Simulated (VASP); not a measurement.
Input of a VASP 6.6.1 run:

The input INCAR:

```
SYSTEM = BN
PREC = Accurate
ENCUT = 520
EDIFF = 1E-6
ISMEAR = 0
SIGMA = 0.05
LREAL = .False.
LASPH = .True.
NELM = 120
ALGO = Normal
ISIF = 2
LWAVE = .False.
LCHARG = .False.
LDIPOL = .True.
IDIPOL = 3
DIPOL = 0.5 0.5 0.350
GGA = PE
IVDW = 12
NBANDS = 16
GGA_COMPAT = .False.
NELMDL = -8
```

The input KPOINTS:

```
Automatic mesh
0
Gamma
  12 12 1
  0 0 0
```

POSCAR

```
BN
1.0
    2.5081782805      0.0000000000      0.0000000000
   -1.2540891402      2.1721461081      0.0000000000
    0.0000000000      0.0000000000     17.5000000000
B N
2 2
Direct
    0.3333333333      0.6666666667      0.2571428571
    0.6666666667      0.3333333333      0.4428571429
    0.6666666667      0.3333333333      0.2571428571
    0.3333333333      0.6666666667      0.4428571429
```

Potentials or basis: VASP PAW PBE potentials, release 64 (B, N).

Launch:

```console
$ cat potpaw_PBE.64/B/POTCAR potpaw_PBE.64/N/POTCAR > POTCAR
$ mpirun -np 1 vasp_std > vasp.out
```

(1) What does it give for the band gap on the k mesh?

(2) Predict the largest force.

Results:

(1) 4.47 eV (least direct gap 4.74 eV).

(2) 0.046 eV/Å.

Timing: the PBE+D3(BJ) single point behind this (4 atoms in its input) needed 1.8 min of wall time on one MPI rank of Intel Xeon 8481C. The host was shared, so the time is rough.
